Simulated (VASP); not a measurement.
# Li5O3 (P-4n2) in VASP: notebook

Runs on Li5O3. Level: PBE. Tasks: relaxation of cell and atoms, single point.

Everything below comes from runs of VASP 6.6.1. Logs are shortened: lines on timing, memory, paths and dates and some standing lists are left out, and cuts for length are marked.

## 1. The cell of the first run

Symmetry: P-4n2, No. 118, tetragonal system. Conventional cell: a = 7.856 Å, b = 7.856 Å, c = 7.833 Å, α = 90.00°, β = 90.00°, γ = 90.00°. Within 2.3 Å of Li (site symmetry 222) lie 2 O at 1.72 Å. Li (site symmetry 1) has 2 O at 1.57 to 2.03 Å within 2.1 Å. Within 2.3 Å of O (site symmetry 2) lie 3 Li at 1.72 to 2.03 Å. O (site symmetry -4) has 4 Li at 1.57 Å within 2.1 Å.

The cell was generated, and may not be a known phase.

## 2. Relaxation of cell and atoms, PBE, collinear spin, ferromagnetic start

File INCAR:

```
SYSTEM = Li5O3
ALGO     = Normal         ! electronic algorithm
EDIFF    = 1E-6           ! SCF threshold, eV
EDIFFG   = -0.04          ! ionic threshold
ENCUT    = 600            ! plane-wave cutoff, eV
GGA      = PE             ! functional
IBRION   = 2              ! ionic algorithm
ISIF     = 3              ! what is computed and relaxed
ISMEAR   = 0              ! smearing method
ISPIN    = 2              ! spin polarisation
KPAR     = 2            
LASPH    = .True.         ! aspherical terms in the spheres
LCHARG   = .False.        ! write CHGCAR
LORBIT   = 11             ! projections on sites
LREAL    = Auto         
LWAVE    = .False.        ! write WAVECAR
MAGMOM   = 0 0 0 0 0 0 0 0 0 0 1 1 1 1 1 1 ! initial moments
NELM     = 150            ! most SCF steps
NSW      = 90             ! ionic steps
PREC     = Accurate       ! precision mode
SIGMA    = 0.1            ! smearing width, eV
```

File KPOINTS:

```
k-points
0
Gamma
  2 2 2
  0 0 0
```

File POSCAR:

```
Li5O3
1.0
    7.8563435600      0.0000000000      0.0000000000
    0.0000000000      7.8563435600      0.0000000000
    0.0000000000      0.0000000000      7.8331410200
Li O
10 6
Direct
    0.0000000000      0.5000000000      0.2500000000
    0.3339710300      0.4233375700      0.0808071200
    0.0766624300      0.1660289700      0.4191928800
    0.6660289700      0.5766624300      0.0808071200
    0.9233375700      0.8339710300      0.4191928800
    0.5000000000      0.0000000000      0.7500000000
    0.4233375700      0.6660289700      0.9191928800
    0.1660289700      0.9233375700      0.5808071200
    0.5766624300      0.3339710300      0.9191928800
    0.8339710300      0.0766624300      0.5808071200
    0.1548886100      0.3451113900      0.2500000000
    0.8451113900      0.6548886100      0.2500000000
    0.3451113900      0.8451113900      0.7500000000
    0.6548886100      0.1548886100      0.7500000000
    0.5000000000      0.5000000000      0.0000000000
    0.0000000000      0.0000000000      0.5000000000
```

Potentials or basis: VASP PAW PBE potentials, release 64 (Li_sv, O).

Launch:

```console
cat potpaw_PBE.64/Li_sv/POTCAR potpaw_PBE.64/O/POTCAR > POTCAR
mpirun -np 4 vasp_std > vasp.out
```

OUTCAR:

```text
SYSTEM = Li5O3
   EDIFF = 1E-6
   EDIFFG = -0.04
   ENCUT = 600
   GGA = PE
   IBRION = 2
   ISIF = 3
   ISMEAR = 0
   ISPIN = 2
   LASPH = .True.
   LORBIT = 11
   LREAL = Auto
   NELM = 150
   NSW = 90
   PREC = Accurate

 ion  position               nearest neighbor table
   1  0.000  0.500  0.250-  11 1.72  12 1.72
   2  0.334  0.423  0.081-  15 1.57  11 2.03   7 2.39   9 2.39
   3  0.077  0.166  0.419-  16 1.57  11 2.03   8 2.39  10 2.39
   4  0.666  0.577  0.081-  15 1.57  12 2.03   7 2.39   9 2.39
   5  0.923  0.834  0.419-  16 1.57  12 2.03   8 2.39  10 2.39
   6  0.500  0.000  0.750-  13 1.72  14 1.72
   7  0.423  0.666  0.919-  15 1.57  13 2.03   2 2.39   4 2.39
   8  0.166  0.923  0.581-  16 1.57  13 2.03   3 2.39   5 2.39
   9  0.577  0.334  0.919-  15 1.57  14 2.03   2 2.39   4 2.39
  10  0.834  0.077  0.581-  16 1.57  14 2.03   3 2.39   5 2.39
  11  0.155  0.345  0.250-   1 1.72   2 2.03   3 2.03
  12  0.845  0.655  0.250-   1 1.72   4 2.03   5 2.03
  13  0.345  0.845  0.750-   6 1.72   7 2.03   8 2.03
  14  0.655  0.155  0.750-   6 1.72   9 2.03  10 2.03
  15  0.500  0.500  0.000-   2 1.57   4 1.57   7 1.57   9 1.57
  16  0.000  0.000  0.500-   3 1.57   5 1.57   8 1.57  10 1.57

  LATTYP: Found a simple tetragonal cell.
 ALAT       =     7.8563435600
 C/A-ratio  =     0.9970466490

  Lattice vectors:

 A1 = (   7.8563435600,   0.0000000000,   0.0000000000)
 A2 = (   0.0000000000,   7.8563435600,   0.0000000000)
 A3 = (   0.0000000000,   0.0000000000,   7.8331410200)

Analysis of symmetry for initial positions (statically):
=====================================================================
 Subroutine PRICEL returns:
 Original cell was already a primitive cell.

 Routine SETGRP: Setting up the symmetry group for a
 simple tetragonal supercell.

 Subroutine GETGRP returns: Found  8 space group operations
 (whereof  4 operations were pure point group operations)
 out of a pool of 16 trial point group operations.

The static configuration has the point symmetry S_4 .
 The point group associated with its full space group is D_2d.

Analysis of symmetry for dynamics (positions and initial velocities):
=====================================================================
 Subroutine PRICEL returns:
 Original cell was already a primitive cell.

 Routine SETGRP: Setting up the symmetry group for a
 simple tetragonal supercell.

 Subroutine GETGRP returns: Found  8 space group operations
 (whereof  4 operations were pure point group operations)
 out of a pool of 16 trial point group operations.

The dynamic configuration has the point symmetry S_4 .
 The point group associated with its full space group is D_2d.

Analysis of structural, dynamic, and magnetic symmetry:
=====================================================================
 Subroutine PRICEL returns:
 Original cell was already a primitive cell.

 Routine SETGRP: Setting up the symmetry group for a
 simple tetragonal supercell.

 Subroutine GETGRP returns: Found  8 space group operations
 (whereof  4 operations were pure point group operations)
 out of a pool of 16 trial point group operations.

The overall configuration has the point symmetry S_4 .
 The point group associated with its full space group is D_2d.

 Subroutine INISYM returns: Found  8 space group operations
 (whereof  4 operations are pure point group operations),
 and found     1 'primitive' translations

----------------------------------------------------------------------------------------

                                     Primitive cell

  volume of cell :     483.4782

  direct lattice vectors                    reciprocal lattice vectors
     7.856343560  0.000000000  0.000000000     0.127285676  0.000000000  0.000000000
     0.000000000  7.856343560  0.000000000     0.000000000  0.127285676  0.000000000
     0.000000000  0.000000000  7.833141020     0.000000000  0.000000000  0.127662709

  length of vectors
     7.856343560  7.856343560  7.833141020     0.127285676  0.127285676  0.127662709

[... 88 lines left out ...]
[... 45 lines left out ...]
  --------------------------------------------------------------------------------------
  -------------------------------------------------------------------------------------
  Total       13.1308631     13.1308631      0.0539097      0.0000000      0.0000000     -0.0000000
  in kB       43.5137966     43.5137966      0.1786489      0.0000000      0.0000000     -0.0000000
  external PRESSURE =      29.0687474 kB  Pullay stress =       0.0000000 kB
[... 133 lines left out ...]
  FREE ENERGIE OF THE ION-ELECTRON SYSTEM (eV)
  ---------------------------------------------------
  free  energy   TOTEN  =       -69.1701505931 eV

  energy  without entropy=      -69.0707046459  energy(sigma->0) =      -69.12042762

[... ionic steps 4 to 13 ...]

--------------------------------------- Ionic step       14  -------------------------------------------

 number of electron      66.0000065 magnetization      -2.0000002

------------------------ aborting loop because EDIFF is reached ----------------------------------------
[... 95 lines left out ...]
--------------------------------------- Ionic step       16  -------------------------------------------

 number of electron      66.0000042 magnetization      -2.0000001

 Free energy of the ion-electron system (eV)
  ---------------------------------------------------
  ext. energy  EPLUGINS =         0.00000000
  ---------------------------------------------------
  free energy    TOTEN  =       -70.06016873 eV

  energy without entropy =      -69.97502474  energy(sigma->0) =      -70.01759674

 E-fermi :  -3.0934     XC(G=0):  -4.5508

 val. band max:       -3.1247101025   @ k =   0.5000   0.5000   0.0000
 cond. band min:      -3.0730349451   @ k =   0.0000   0.0000   0.0000
 fundamental gap:      0.0516751574
 Fermi energy:        -3.0933530578

 spin component 1

 k-point     1 :       0.0000    0.0000    0.0000
  band No.  band energies     occupation
      1     -46.1510      1.00000
      2     -46.1509      1.00000
      3     -46.0714      1.00000
      4     -46.0685      1.00000
      5     -46.0555      1.00000
      6     -46.0555      1.00000
[... 277 lines left out ...]
     44       4.0254      0.00000
     45       4.1254      0.00000
 Fermi energy:        -3.0933530578

 spin component 2

 k-point     1 :       0.0000    0.0000    0.0000
  band No.  band energies     occupation
      1     -46.1441      1.00000
      2     -46.1440      1.00000
      3     -46.0694      1.00000
      4     -46.0665      1.00000
      5     -46.0535      1.00000
      6     -46.0535      1.00000
[... 277 lines left out ...]
     44       4.0057      0.00000
     45       4.0926      0.00000
 [bands above 45 left out]

------------------------ aborting loop because EDIFF is reached ----------------------------------------

  FORCE on cell =-STRESS in cart. coord.  units (eV):
  Direction    XX          YY          ZZ          XY          YZ          ZX
  --------------------------------------------------------------------------------------
  -------------------------------------------------------------------------------------
  Total        0.0267815      0.0267815     -0.4482144      0.0000000      0.0000000      0.0000000
  in kB        0.0894113      0.0894113     -1.4963824      0.0000000      0.0000000      0.0000000
  external PRESSURE =      -0.4391866 kB  Pullay stress =       0.0000000 kB
[... 31 lines left out ...]
  FREE ENERGIE OF THE ION-ELECTRON SYSTEM (eV)
  ---------------------------------------------------
  free  energy   TOTEN  =       -70.0601687279 eV

  energy  without entropy=      -69.9750247445  energy(sigma->0) =      -70.01759674

 reached required accuracy - stopping structural energy minimisation

 total charge

# of ion       s       p       d       tot
------------------------------------------
    1        2.037   0.077   0.000   2.115
    2        2.037   0.077   0.000   2.114
    3        2.037   0.077   0.000   2.114
    4        2.037   0.077   0.000   2.114
    5        2.037   0.077   0.000   2.114
    6        2.037   0.077   0.000   2.115
[... 8 lines left out ...]
   15        1.544   3.477   0.000   5.021
   16        1.544   3.477   0.000   5.021
--------------------------------------------------
tot         29.693  21.221   0.000  50.914

 magnetization (x)

# of ion       s       p       d       tot
------------------------------------------
    1        0.001   0.002   0.000   0.003
    2        0.000   0.001   0.000   0.001
    3        0.000   0.001   0.000   0.001
    4        0.000   0.001   0.000   0.001
    5        0.000   0.001   0.000   0.001
    6        0.001   0.002   0.000   0.003
[... 8 lines left out ...]
   15       -0.001  -0.038   0.000  -0.038
   16       -0.001  -0.038   0.000  -0.038
--------------------------------------------------
tot         -0.016  -1.463   0.000  -1.479
```

Wall time 20 min (4 MPI ranks of AMD EPYC 9R45 (Zen 5), shared host); peak memory 0.54 GiB.

Results:

```yaml
Free_energy: -70.0602 eV
Relaxed_volume: 29.99 Å³/atom
Relaxed_cell: a = 8.037 Å, b = 8.037 Å, c = 7.429 Å, α = 90.00°, β = 90.00°, γ = 90.00°
Space_group_after_relaxing_to_0.1_Å: P-4n2 (No. 118)
Energy_gained_by_relaxing: 257.2 meV/atom
Ionic_steps: 16
Pressure_after_relaxing: 0.0 GPa
Largest_force_after_relaxing: 0.033 eV/Å
Band_gap_on_the_k_mesh: 0.02 eV (least direct gap 0.02 eV)
Net_moment: -2.00 μB per cell
Site_moments: Li +0.00; O -0.35, -0.04 (each value once) μB
Valence_electrons_inside_the_program's_atomic_spheres: Li 2.12, 2.11 (each value once); O 4.93, 5.02 (each value once)
```

Forces in eV/Å, atoms in the order of the input:
```
Li   0.000  0.000  0.000
Li   0.030  0.013  0.007
Li  -0.013 -0.030 -0.007
Li  -0.030 -0.013  0.007
Li   0.013  0.030 -0.007
Li   0.000  0.000  0.000
Li   0.013 -0.030 -0.007
Li  -0.030  0.013  0.007
Li  -0.013  0.030 -0.007
Li   0.030 -0.013  0.007
O   -0.023  0.023  0.000
O    0.023 -0.023  0.000
O    0.023  0.023  0.000
O   -0.023 -0.023  0.000
O    0.000  0.000  0.000
O    0.000  0.000  0.000
```

The path:
```csv
step,energy change (eV),largest force (eV/Å),pressure (GPa),volume (Å³)
1,0.0000,3.9868,2.91,483.48
2,-3.2221,0.5627,-1.21,522.60
3,-3.2251,0.5219,-1.27,524.06
4,-3.4597,0.4047,-0.70,506.15
5,-3.5779,0.3868,0.28,482.24
6,-3.6546,0.3302,0.32,482.13
7,-3.8257,0.2971,0.39,481.78
8,-3.8404,0.8077,0.43,481.04
9,-3.8914,0.5420,0.44,481.40
10,-3.9373,0.4702,0.31,482.84
11,-4.0369,0.3322,-0.03,487.15
12,-4.0653,0.1195,-0.72,495.78
13,-4.0820,0.1891,-0.47,492.53
14,-4.0994,0.1070,-0.35,488.71
15,-4.1133,0.0583,-0.10,481.47
16,-4.1151,0.0334,-0.04,479.90
```

Final structure:
```
CELL_PARAMETERS angstrom
8.03727 0.00000 0.00000
0.00000 8.03727 0.00000
0.00000 0.00000 7.42911
ATOMIC_POSITIONS crystal
Li 0.00000 0.50000 0.25000
Li 0.34369 0.40135 0.13419
Li 0.09865 0.15631 0.36581
Li 0.65631 0.59865 0.13419
Li 0.90135 0.84369 0.36581
Li 0.50000 0.00000 0.75000
Li 0.40135 0.65631 0.86581
Li 0.15631 0.90135 0.63419
Li 0.59865 0.34369 0.86581
Li 0.84369 0.09865 0.63419
O 0.15743 0.34257 0.25000
O 0.84257 0.65743 0.25000
O 0.34257 0.84257 0.75000
O 0.65743 0.15743 0.75000
O 0.50000 0.50000 0.00000
O 0.00000 0.00000 0.50000
```

Levels at points of the mesh, in eV from the valence-band top:
Spin up:
```csv
k point,band 29,band 30,band 31,band 32,band 33,band 34,band 35,band 36
"(0.00, 0.00, 0.00)",-0.54,-0.54,-0.18,0.00,0.02,0.02,2.85,4.92
"(0.50, 0.00, 0.00)",-0.50,-0.50,-0.09,-0.09,0.04,0.04,3.54,3.54
"(0.50, 0.50, 0.00)",-0.48,-0.48,-0.05,-0.05,0.02,0.02,4.13,4.13
"(0.00, 0.00, 0.50)",-0.60,-0.60,-0.09,-0.09,0.02,0.02,3.72,3.72
"(0.50, 0.00, 0.50)",-0.53,-0.53,-0.07,-0.07,0.03,0.03,4.25,4.25
"(0.50, 0.50, 0.50)",-0.44,-0.44,-0.05,-0.05,0.03,0.03,4.69,4.69
```
Spin down:
```csv
k point,band 30,band 31,band 32,band 33,band 34,band 35,band 36,band 37,band 38,band 39
"(0.00, 0.00, 0.00)",-0.78,-0.74,-0.70,-0.64,-0.64,2.78,4.85,4.99,4.99,5.10
"(0.50, 0.00, 0.00)",-0.75,-0.69,-0.69,-0.64,-0.64,3.46,3.46,5.36,5.36,5.42
"(0.50, 0.50, 0.00)",-0.72,-0.67,-0.67,-0.63,-0.63,4.05,4.05,4.09,4.09,6.09
"(0.00, 0.00, 0.50)",-0.72,-0.70,-0.70,-0.70,-0.70,3.59,3.59,5.32,5.32,5.41
"(0.50, 0.00, 0.50)",-0.75,-0.67,-0.67,-0.65,-0.65,4.13,4.13,4.22,4.22,5.77
"(0.50, 0.50, 0.50)",-0.77,-0.77,-0.68,-0.57,-0.57,4.55,4.55,4.67,4.70,4.76
```

Caveat: the cutoff is under 1.25 times the usual one of these potentials, so pressure, stress and relaxed cells hold a basis-set (Pulay) error; the smearing spreads over this small gap. A k mesh can miss the band edges.

## 3. Single point, PBE, collinear spin

This run uses another cell than the first one, of 28.28 Å³/atom.

File INCAR:

```
  PREC = Accurate
  ENCUT = 520
  EDIFF = 1E-7
  ISMEAR = 0
  SIGMA = 0.1
  LREAL = Auto
  LASPH = T
  NELM = 150
  ALGO = Normal
  ISIF = 2
  LWAVE = F
  LCHARG = F
  ISPIN = 2
  MAGMOM = 0 0 0 0 0 0 0 0 0 0 0.38 0.38 0.38 0.38 0 0
  LORBIT = 11
  GGA = PE
  NBANDS = 51
  KPAR = 4
```

File KPOINTS:

```
Automatic mesh
0
Gamma
  6 6 6
```

File POSCAR:

```
Li5O3
1.0
    8.2702582447      0.0000000000      0.0000000000
    0.0000000000      8.2702582447      0.0000000000
    0.0000000000      0.0000000000      6.6155819400
Li O
10 6
Direct
    0.0000000000      0.5000000000      0.2500000000
    0.3422685770      0.4093970312      0.1452608080
    0.0906029688      0.1577314230      0.3547391920
    0.6577314230      0.5906029688      0.1452608080
    0.9093970312      0.8422685770      0.3547391920
    0.5000000000      0.0000000000      0.7500000000
    0.4093970312      0.6577314230      0.8547391920
    0.1577314230      0.9093970312      0.6452608080
    0.5906029688      0.3422685770      0.8547391920
    0.8422685770      0.0906029688      0.6452608080
    0.1524301464      0.3475698536      0.2500000000
    0.8475698536      0.6524301464      0.2500000000
    0.3475698536      0.8475698536      0.7500000000
    0.6524301464      0.1524301464      0.7500000000
    0.5000000000      0.5000000000      0.0000000000
    0.0000000000      0.0000000000      0.5000000000
```

Potentials or basis: VASP PAW PBE potentials, release 64 (Li_sv, O).

Launch:

```console
cat potpaw_PBE.64/Li_sv/POTCAR potpaw_PBE.64/O/POTCAR > POTCAR
mpirun -np 4 vasp_std > vasp.out
```

Run time: 12 min. Hardware: 4 MPI ranks of AMD EPYC 9R45 (Zen 5), shared host; peak memory 1.4 GiB.

Results (log left out):

| Item | Value |
| --- | --- |
| Free energy | -70.0560 eV |
| Largest force | 0.017 eV/Å |
| Band gap on the k mesh | 0.06 eV (least direct gap 0.07 eV) |
| Net moment | 2.00 μB per cell |
| Site moments | Li -0.00; O +0.36, +0.04 (each value once) μB |
| Valence electrons inside the program's atomic spheres | Li 2.12, 2.11 (each value once); O 4.94, 5.03 (each value once) |

Forces on the atoms (eV/Å):
```
Li   0.000  0.000  0.000
Li   0.014 -0.006  0.008
Li   0.006 -0.014 -0.008
Li  -0.014  0.006  0.008
Li  -0.006  0.014 -0.008
Li   0.000  0.000  0.000
Li  -0.006 -0.014 -0.008
Li  -0.014 -0.006  0.008
Li   0.006  0.014 -0.008
Li   0.014  0.006  0.008
O    0.010 -0.010  0.000
O   -0.010  0.010  0.000
O   -0.010 -0.010  0.000
O    0.010  0.010  0.000
O    0.000  0.000  0.000
O    0.000  0.000  0.000
```

Levels at points of the mesh, in eV from the valence-band top:
Spin up:
| k point | band 31 | band 32 | band 33 | band 34 | band 35 | band 36 | band 37 | band 38 |
| --- | --- | --- | --- | --- | --- | --- | --- | --- |
| (0.00, 0.00, 0.00) | -0.69 | -0.64 | -0.63 | -0.63 | 2.78 | 4.87 | 4.92 | 4.93 |
| (0.50, 0.00, 0.00) | -0.67 | -0.67 | -0.61 | -0.61 | 3.42 | 3.42 | 5.28 | 5.28 |
| (0.50, 0.50, 0.00) | -0.65 | -0.65 | -0.63 | -0.63 | 3.97 | 3.97 | 4.03 | 4.03 |
| (0.00, 0.00, 0.50) | -0.68 | -0.68 | -0.68 | -0.68 | 3.80 | 3.80 | 5.38 | 5.38 |
| (0.50, 0.00, 0.50) | -0.66 | -0.66 | -0.63 | -0.63 | 4.27 | 4.27 | 4.39 | 4.39 |
| (0.50, 0.50, 0.50) | -0.74 | -0.65 | -0.56 | -0.56 | 4.64 | 4.67 | 4.69 | 4.69 |
Spin down:
```tsv
k point	band 29	band 30	band 31	band 32	band 33	band 34	band 35	band 36
(0.00, 0.00, 0.00)	-0.53	-0.53	-0.18	0.00	0.07	0.07	2.85	4.96
(0.50, 0.00, 0.00)	-0.47	-0.47	-0.08	-0.08	0.08	0.08	3.50	3.50
(0.50, 0.50, 0.00)	-0.47	-0.47	-0.05	-0.05	0.06	0.06	4.06	4.06
(0.00, 0.00, 0.50)	-0.57	-0.57	-0.09	-0.09	0.06	0.06	3.95	3.95
(0.50, 0.00, 0.50)	-0.51	-0.51	-0.07	-0.07	0.06	0.06	4.45	4.45
(0.50, 0.50, 0.50)	-0.43	-0.43	-0.06	-0.06	0.07	0.07	4.72	4.87
```

Caveat: the cutoff is under 1.25 times the usual one of these potentials, so pressure, stress and relaxed cells hold a basis-set (Pulay) error. A k mesh can miss the band edges.

The gap in the log of VASP goes by the Fermi energy; the results here count the filled bands.